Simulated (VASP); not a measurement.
# WS2 in VASP: a series of runs

Runs on WS2. Level: PBE+D3(BJ). Tasks: single point.

Everything below comes from runs of VASP 6.6.1. Logs are shortened: lines on timing, memory, paths and dates and some standing lists are left out, and cuts for length are marked.

**1. The cell of the first run**

The cell holds a slab with vacuum, 3 atoms: a = 3.286 Å, b = 3.286 Å, c = 32.000 Å, α = 90.00°, β = 90.00°, γ = 120.00°.

**2. Single point, PBE+D3(BJ)**

Input file INCAR:

```
ALGO     = Normal         # electronic algorithm
DIPOL    = 0.5 0.5 0.500
EDIFF    = 1E-6           # SCF threshold, eV
ENCUT    = 400            # plane-wave cutoff, eV
GGA      = PE             # functional
GGA_COMPAT= F            
IDIPOL   = 3            
ISIF     = 2              # what is computed and relaxed
ISMEAR   = 0              # smearing method
IVDW     = 12             # dispersion correction
LASPH    = T              # aspherical terms in the spheres
LCHARG   = T              # write CHGCAR
LDIPOL   = T            
LELF     = T              # ELF
LREAL    = F              # projectors in reciprocal space
LVACPOTAV= T            
LVHAR    = T            
LWAVE    = F              # write WAVECAR
NBANDS   = 20             # bands
NELM     = 120            # most SCF steps
NELMDL   = -8           
PREC     = Accurate       # precision mode
SIGMA    = 0.02           # smearing width, eV
```

Input file KPOINTS:

```
k-points
0
Gamma
  12 12 1
```

Input file POSCAR:

```
WS2
1.0
    3.2860000000      0.0000000000      0.0000000000
   -1.6430000000      2.8457594768      0.0000000000
    0.0000000000      0.0000000000     32.0000000000
W S
1 2
Direct
    0.0000000000      0.0000000000      0.5000000000
    0.3333333333      0.6666666667      0.5466875000
    0.3333333333      0.6666666667      0.4533125000
```

Potentials or basis: VASP PAW PBE potentials, release 64 (W_sv, S).

The run is started by

```console
$ cat potpaw_PBE.64/W_sv/POTCAR potpaw_PBE.64/S/POTCAR > POTCAR
$ mpirun -np 1 vasp_std > vasp.out
```

OUTCAR:

```text
EDIFF = 1E-6
   ENCUT = 400
   GGA = PE
   ISIF = 2
   ISMEAR = 0
   IVDW = 12
   LASPH = T
   LREAL = F
   NELM = 120
   NELMDL = -8
   PREC = Accurate
 IVDW          = 12

 ion  position               nearest neighbor table
   1  0.000  0.000  0.500-   2 2.41   3 2.41   2 2.41   3 2.41   2 2.41   3 2.41
   2  0.333  0.667  0.547-   1 2.41   1 2.41   1 2.41
   3  0.333  0.667  0.453-   1 2.41   1 2.41   1 2.41

  LATTYP: Found a hexagonal cell.
 ALAT       =     3.2860000000
 C/A-ratio  =     9.7382836275

  Lattice vectors:

 A1 = (   3.2860000000,   0.0000000000,   0.0000000000)
 A2 = (  -1.6430000000,   2.8457594768,   0.0000000000)
 A3 = (   0.0000000000,   0.0000000000,  32.0000000000)

Analysis of symmetry for initial positions (statically):
=====================================================================
 Subroutine PRICEL returns:
 Original cell was already a primitive cell.

 Routine SETGRP: Setting up the symmetry group for a
 hexagonal supercell.

 Subroutine GETGRP returns: Found 12 space group operations
 (whereof 12 operations were pure point group operations)
 out of a pool of 24 trial point group operations.

The static configuration has the point symmetry D_3h.

Analysis of symmetry for dynamics (positions and initial velocities):
=====================================================================
 Subroutine PRICEL returns:
 Original cell was already a primitive cell.

 Routine SETGRP: Setting up the symmetry group for a
 hexagonal supercell.

 Subroutine GETGRP returns: Found 12 space group operations
 (whereof 12 operations were pure point group operations)
 out of a pool of 24 trial point group operations.

The dynamic configuration has the point symmetry D_3h.

 Subroutine INISYM returns: Found 12 space group operations
 (whereof 12 operations are pure point group operations),
 and found     1 'primitive' translations

----------------------------------------------------------------------------------------

                                     Primitive cell

  volume of cell :     299.2373

  direct lattice vectors                    reciprocal lattice vectors
     3.286000000  0.000000000  0.000000000     0.304321363  0.175700021  0.000000000
    -1.643000000  2.845759477  0.000000000     0.000000000  0.351400042  0.000000000
     0.000000000  0.000000000 32.000000000     0.000000000  0.000000000  0.031250000

  length of vectors
     3.286000000  3.286000000 32.000000000     0.351400042  0.351400042  0.031250000

  position of ions in fractional coordinates (direct lattice)
     0.000000000  0.000000000  0.500000000
     0.333333333  0.666666667  0.546687500
     0.333333333  0.666666667  0.453312500

  ion indices of the primitive-cell ions
   primitive index   ion index
                 1           1
                 2           2
                 3           3

----------------------------------------------------------------------------------------

 KPOINTS: k-points

Automatic generation of k-mesh.
 Grid dimensions read from file:
 generate k-points for:   12   12    1

 Generating k-lattice:

  Cartesian coordinates                     Fractional coordinates (reciprocal lattice)
     0.025360114  0.014641668  0.000000000     0.083333333  0.000000000  0.000000000
     0.000000000  0.029283337  0.000000000     0.000000000  0.083333333  0.000000000
     0.000000000  0.000000000  0.031250000     0.000000000  0.000000000  1.000000000

  Length of vectors
     0.029283337  0.029283337  0.031250000

  Shift w.r.t. Gamma in fractional coordinates (k-lattice)
     0.000000000  0.000000000  0.000000000

 Subroutine IBZKPT returns following result:
 ===========================================

 Found     19 irreducible k-points:

 Following reciprocal coordinates:
            Coordinates               Weight
  0.000000  0.000000  0.000000      1.000000
  0.083333  0.000000  0.000000      6.000000
  0.166667  0.000000  0.000000      6.000000
  0.250000  0.000000  0.000000      6.000000
  0.333333  0.000000  0.000000      6.000000
  0.416667  0.000000  0.000000      6.000000
[... 11 lines left out ...]
  0.333333  0.250000  0.000000     12.000000
  0.333333  0.333333  0.000000      2.000000
   k-points           NKPTS =     19   k-points in BZ     NKDIM =     19   number of bands    NBANDS=     20
   number of dos      NEDOS =    301   number of ions     NIONS =      3
   total plane-waves  NPLWV = 120960
   dimension x,y,z NGX =    24 NGY =   24 NGZ =  210
   dimension x,y,z NGXF=    48 NGYF=   48 NGZF=  420
   ions per type =               1   2
   NGX,Y,Z   is equivalent  to a cutoff of  12.14, 12.14, 10.91 a.u.
   NGXF,Y,Z  is equivalent  to a cutoff of  24.28, 24.28, 21.82 a.u.
 SYSTEM =  unknown system
   PREC   = accura    normal or accurate (medium, high low for compatibility)
   ISTART =      0    job   : 0-new  1-cont  2-samecut
   ICHARG =      2    charge: 1-file 2-atom 10-const
   ISPIN  =      1    spin polarized calculation?
   LNONCOLLINEAR =      F non collinear calculations
   LSORBIT =      F    spin-orbit coupling
   LASPH  =      T    aspherical Exc in radial PAW
   ENCUT  =  400.0 eV  29.40 Ry    5.42 a.u.   5.36  5.36 52.18*2*pi/ulx,y,z
   NELM   =    120;   NELMIN=  2; NELMDL= -8     # of ELM steps
   EDIFF  = 0.1E-05   stopping-criterion for ELM
   LREAL  =      F    real-space projection
   EDIFFG = 0.1E-04   stopping-criterion for IOM
   NSW    =      0    number of steps for IOM
   IBRION =     -1    ionic relax: 0-MD 1-quasi-New 2-CG
   NFREE  =      0    steps in history (QN), initial steepest desc. (CG)
   ISIF   =      2    stress and relaxation
   ISYM   =      2    0-nonsym 1-usesym 2-fastsym
   POTIM  = 0.5000    time-step for ionic-motion
   TEBEG  =    0.0;   TEEND  =   0.0 temperature during run
   PSTRESS=    0.0 pullay stress
   NELECT =      26.0000    total number of electrons
   NUPDOWN=      -1.0000    fix difference up-down
   EMIN   =  10.00;   EMAX   =-10.00  energy-range for DOS
   EFERMI =   0.00;   METHOD = LEGACY
   ISMEAR =     0;   SIGMA  =   0.02  broadening in eV -4-tet -1-fermi 0-gaus
   EFERMI_NEDOS =   21; number of points for ismear=-14 and -15
   IALGO  =     38    algorithm
   IMIX   =      4    mixing-type and parameters
     AMIX     =   0.40;   BMIX     =  1.00
     AMIX_MAG =   1.60;   BMIX_MAG =  1.00
  volume/ion in A,a.u.               =      99.75       673.12
  Fermi-wavevector in a.u.,A,eV,Ry     =   0.725094  1.370228  7.153408  0.525761
  Thomas-Fermi vector in A             =   1.815729
   LORBIT       =      0    0 simple, 1 ext, 2 COOP (PROOUT), +10 PAW based schemes
   GGA     = PE    functional components
   LHFCALC =     F    Hartree Fock is set to
   AEXX    =    0.0000 exact exchange contribution
   IVDW    =    12    specifies the selected vdW correction
   LEPSILON=     F    determine dielectric tensor
   LRPA    =     F    only Hartree local field effects (RPA)
 non-spin polarized calculation
 Gauss-broadening in eV      SIGMA  =   0.02
  energy-cutoff  :      400.00
  volume of cell :      299.24
 maximum number of plane-waves:      5493
 NGX is ok and might be reduce to    24
   NGX = 11   NGY = 11   NGZ =105

 dipolmoment           0.000000      0.000000      0.000000 electrons x Angstroem

 number of electron      25.9999992 magnetization

 dipolmoment           0.000000      0.000000     -0.000000 electrons x Angstroem

 Free energy of the ion-electron system (eV)
  ---------------------------------------------------
  ext. energy  EPLUGINS =         0.00000000
  ---------------------------------------------------
  free energy    TOTEN  =       -23.54769908 eV

  energy without entropy =      -23.54769908  energy(sigma->0) =      -23.54769908

 E-fermi :  -2.8925     XC(G=0):  -2.3422

 val. band max:       -3.1339246111   @ k =   0.0000   0.0000   0.0000
 cond. band min:      -2.3328534363   @ k =   0.3333   0.3333   0.0000
 fundamental gap:      0.8010711748
 Fermi energy:        -2.8924539744

 k-point     1 :       0.0000    0.0000    0.0000
  band No.  band energies     occupation
      1     -77.6907      2.00000
      2     -41.8669      2.00000
      3     -41.8307      2.00000
      4     -41.8307      2.00000
      5     -18.2224      2.00000
      6     -16.3785      2.00000
[... 12 lines left out ...]
     19       1.9213      0.00000
     20       1.9675      0.00000

 k-point     2 :       0.0833    0.0000    0.0000
  band No.  band energies     occupation
      1     -77.6900      2.00000
      2     -41.8640      2.00000
      3     -41.8473      2.00000
      4     -41.8345      2.00000
      5     -18.1203      2.00000
      6     -16.3491      2.00000
[... 12 lines left out ...]
     19       2.0496      0.00000
     20       2.1635      0.00000

 k-point     3 :       0.1667    0.0000    0.0000
  band No.  band energies     occupation
      1     -77.6881      2.00000
      2     -41.8924      2.00000
      3     -41.8559      2.00000
      4     -41.8451      2.00000
      5     -17.8309      2.00000
      6     -16.2660      2.00000
[... 12 lines left out ...]
     19       2.4210      0.00000
     20       2.7881      0.00000

 k-point     4 :       0.2500    0.0000    0.0000
  band No.  band energies     occupation
      1     -77.6854      2.00000
      2     -41.9535      2.00000
      3     -41.8595      2.00000
      4     -41.8448      2.00000
      5     -17.4061      2.00000
      6     -16.1454      2.00000
[... 314 lines left out ...]
 k-point    18 :       0.3333    0.2500    0.0000
  band No.  band energies     occupation
      1     -77.6791      2.00000
      2     -42.0326      2.00000
      3     -41.9578      2.00000
      4     -41.8186      2.00000
      5     -16.2149      2.00000
      6     -15.7852      2.00000
[... 12 lines left out ...]
     19       4.0936      0.00000
     20       5.4677      0.00000

 k-point    19 :       0.3333    0.3333    0.0000
  band No.  band energies     occupation
      1     -77.6788      2.00000
      2     -42.0152      2.00000
      3     -41.9853      2.00000
      4     -41.8171      2.00000
      5     -16.1404      2.00000
      6     -15.7567      2.00000
[... 12 lines left out ...]
     19       3.3766      0.00000
     20       5.7042      0.00000

------------------------ aborting loop because EDIFF is reached ----------------------------------------

 vacuum level on the upper side and lower side of the slab       (xc-potential included)        -0.087        -0.087

 Edisp (eV)   -0.87039

 E8    (eV) :    -0.3915

  FORCE on cell =-STRESS in cart. coord.  units (eV):
  Direction    XX          YY          ZZ          XY          YZ          ZX
  --------------------------------------------------------------------------------------
  -------------------------------------------------------------------------------------
  Total      -2.81576    -2.81576     2.36218    -0.00000     0.00000     0.00000
  in kB     -15.07616   -15.07616    12.64761    -0.00000     0.00000     0.00000
  external pressure =       -5.83 kB  Pullay stress =        0.00 kB

 VOLUME and BASIS-vectors are now :
 -----------------------------------------------------------------------------
  energy-cutoff  :      400.00
  volume of cell :      299.24
      direct lattice vectors                 reciprocal lattice vectors
     3.286000000  0.000000000  0.000000000     0.304321363  0.175700021  0.000000000
    -1.643000000  2.845759477  0.000000000     0.000000000  0.351400042  0.000000000
     0.000000000  0.000000000 32.000000000     0.000000000  0.000000000  0.031250000

 POSITION                                       TOTAL-FORCE (eV/Angst)
 -----------------------------------------------------------------------------------
      0.00000      0.00000     16.00000        -0.000000      0.000000      0.000000
     -0.00000      1.89717     17.49400         0.000000     -0.000000      0.799914
     -0.00000      1.89717     14.50600         0.000000      0.000000     -0.799914
 -----------------------------------------------------------------------------------
    total drift:                                0.000000     -0.000000     -0.000000

  FREE ENERGIE OF THE ION-ELECTRON SYSTEM (eV)
  ---------------------------------------------------
  free  energy   TOTEN  =       -24.4180856236 eV

  energy  without entropy=      -24.4180856236  energy(sigma->0) =      -24.41808562

 vacuum level on the upper side and lower side of the slab         2.262         2.262
```

Run time: 2.6 min. Hardware: 1 thread of Intel Xeon (Emerald Rapids), shared host; peak memory 0.36 GiB.

Results:

```yaml
Free_energy: -24.4181 eV
Largest_force: 0.800 eV/Å
Band_gap_on_the_k_mesh: 0.80 eV (least direct gap 1.36 eV)
Dispersion_energy_per_atom: -0.290 eV
Ionisation_potential_of_the_upper_face: 5.40 eV
```

Forces in eV/Å, atoms in the order of the input:
```
W    0.000  0.000  0.000
S    0.000  0.000  0.800
S    0.000  0.000 -0.800
```

Levels at points of the mesh, in eV from the valence-band top:
| k point | band 10 | band 11 | band 12 | band 13 | band 14 | band 15 | band 16 | band 17 |
| --- | --- | --- | --- | --- | --- | --- | --- | --- |
| (0.00, 0.00, 0.00) | -2.46 | -2.46 | -2.06 | 0.00 | 2.23 | 2.23 | 2.61 | 2.61 |
| (0.50, 0.00, 0.00) | -4.06 | -2.16 | -2.12 | -1.27 | 1.94 | 2.36 | 3.62 | 4.31 |

Caveat: spin-orbit coupling is left out, which moves the levels of the heavy elements.

**3. Single point, PBE+D3(BJ)**

This run uses another cell than the first one.

Input file INCAR:

```
SYSTEM = WS2
ALGO = Normal
DIPOL = 0.5 0.5 0.500
EDIFF = 1E-6
ENCUT = 400
GGA = PE
GGA_COMPAT = .FALSE.
IDIPOL = 3
ISIF = 2
ISMEAR = 0
IVDW = 12
LASPH = .TRUE.
LCHARG = .FALSE.
LDIPOL = .TRUE.
LREAL = .FALSE.
LWAVE = .FALSE.
NBANDS = 20
NELM = 120
NELMDL = -8
PREC = Accurate
SIGMA = 0.02
```

Input file KPOINTS:

```
k-points
0
G
  12 12 1
  0 0 0
```

Input file POSCAR:

```
WS2
1.0
    3.1590000000      0.0000000000      0.0000000000
   -1.5795000000      2.7357742506      0.0000000000
    0.0000000000      0.0000000000     32.0000000000
W S
1 2
Direct
    0.0000000000      0.0000000000      0.5000000000
    0.3333333333      0.6666666667      0.5530937500
    0.3333333333      0.6666666667      0.4469062500
```

Potentials or basis: VASP PAW PBE potentials, release 64 (W_sv, S).

The run is started by

```console
$ cat potpaw_PBE.64/W_sv/POTCAR potpaw_PBE.64/S/POTCAR > POTCAR
$ mpirun -np 1 vasp_std > vasp.out
```

OUTCAR:

```text
SYSTEM = WS2
   EDIFF = 1E-6
   ENCUT = 400
   GGA = PE
   ISIF = 2
   ISMEAR = 0
   IVDW = 12
   LASPH = .TRUE.
   LREAL = .FALSE.
   NELM = 120
   NELMDL = -8
   PREC = Accurate
 IVDW          = 12

 ion  position               nearest neighbor table
   1  0.000  0.000  0.500-   2 2.49   3 2.49   2 2.49   3 2.49   2 2.49   3 2.49
   2  0.333  0.667  0.553-   1 2.49   1 2.49   1 2.49
   3  0.333  0.667  0.447-   1 2.49   1 2.49   1 2.49

  LATTYP: Found a hexagonal cell.
 ALAT       =     3.1590000000
 C/A-ratio  =    10.1297879076

  Lattice vectors:

 A1 = (   3.1590000000,   0.0000000000,   0.0000000000)
 A2 = (  -1.5795000000,   2.7357742506,   0.0000000000)
 A3 = (   0.0000000000,   0.0000000000,  32.0000000000)

Analysis of symmetry for initial positions (statically):
=====================================================================
 Subroutine PRICEL returns:
 Original cell was already a primitive cell.

 Routine SETGRP: Setting up the symmetry group for a
 hexagonal supercell.

 Subroutine GETGRP returns: Found 12 space group operations
 (whereof 12 operations were pure point group operations)
 out of a pool of 24 trial point group operations.

[... 166 lines left out ...]
 cond. band min:      -1.6016819008   @ k =   0.1667   0.1667   0.0000
 fundamental gap:      1.5301495222
 Fermi energy:        -2.8897505264

 k-point     1 :       0.0000    0.0000    0.0000
  band No.  band energies     occupation
      1     -77.3352      2.00000
      2     -41.5352      2.00000
      3     -41.3354      2.00000
      4     -41.3354      2.00000
      5     -17.5618      2.00000
      6     -16.3565      2.00000
[... 426 lines left out ...]
     19       3.9951      0.00000
     20       6.0070      0.00000

------------------------ aborting loop because EDIFF is reached ----------------------------------------

 vacuum level on the upper side and lower side of the slab       (xc-potential included)        -0.008        -0.008

 Edisp (eV)   -0.90533

 E8    (eV) :    -0.4073

  FORCE on cell =-STRESS in cart. coord.  units (eV):
  Direction    XX          YY          ZZ          XY          YZ          ZX
  --------------------------------------------------------------------------------------
  -------------------------------------------------------------------------------------
  Total      -2.23890    -2.23890    -7.06682     0.00000     0.00000    -0.00000
  in kB     -12.97076   -12.97076   -40.94064     0.00000     0.00000    -0.00000
  external pressure =      -22.29 kB  Pullay stress =        0.00 kB

 VOLUME and BASIS-vectors are now :
 -----------------------------------------------------------------------------
  energy-cutoff  :      400.00
  volume of cell :      276.55
      direct lattice vectors                 reciprocal lattice vectors
     3.159000000  0.000000000  0.000000000     0.316555872  0.182763618  0.000000000
    -1.579500000  2.735774251  0.000000000     0.000000000  0.365527236  0.000000000
     0.000000000  0.000000000 32.000000000     0.000000000  0.000000000  0.031250000

 POSITION                                       TOTAL-FORCE (eV/Angst)
 -----------------------------------------------------------------------------------
      0.00000      0.00000     16.00000         0.000000     -0.000000      0.000000
     -0.00000      1.82385     17.69900        -0.000000      0.000000     -2.072305
     -0.00000      1.82385     14.30100        -0.000000      0.000000      2.072305
 -----------------------------------------------------------------------------------
    total drift:                                0.000000     -0.000000     -0.000000

  FREE ENERGIE OF THE ION-ELECTRON SYSTEM (eV)
  ---------------------------------------------------
  free  energy   TOTEN  =       -24.3257648765 eV

  energy  without entropy=      -24.3257648765  energy(sigma->0) =      -24.32576488

 vacuum level on the upper side and lower side of the slab         2.389         2.389
```

Wall time 2.7 min (1 thread of Intel Xeon 8481C, shared host); peak memory 0.35 GiB.

What came out:

| Item | Value |
| --- | --- |
| Free energy | -24.3258 eV |
| Largest force | 2.072 eV/Å |
| Band gap on the k mesh | 1.53 eV (least direct gap 2.19 eV) |
| Dispersion energy per atom | -0.302 eV |

Forces in eV/Å, atoms in the order of the input:
```
W    0.000  0.000  0.000
S    0.000  0.000 -2.072
S    0.000  0.000  2.072
```

Caveat: spin-orbit coupling is left out, which moves the levels of the heavy elements.

(Part 1 of 2 ends here.)
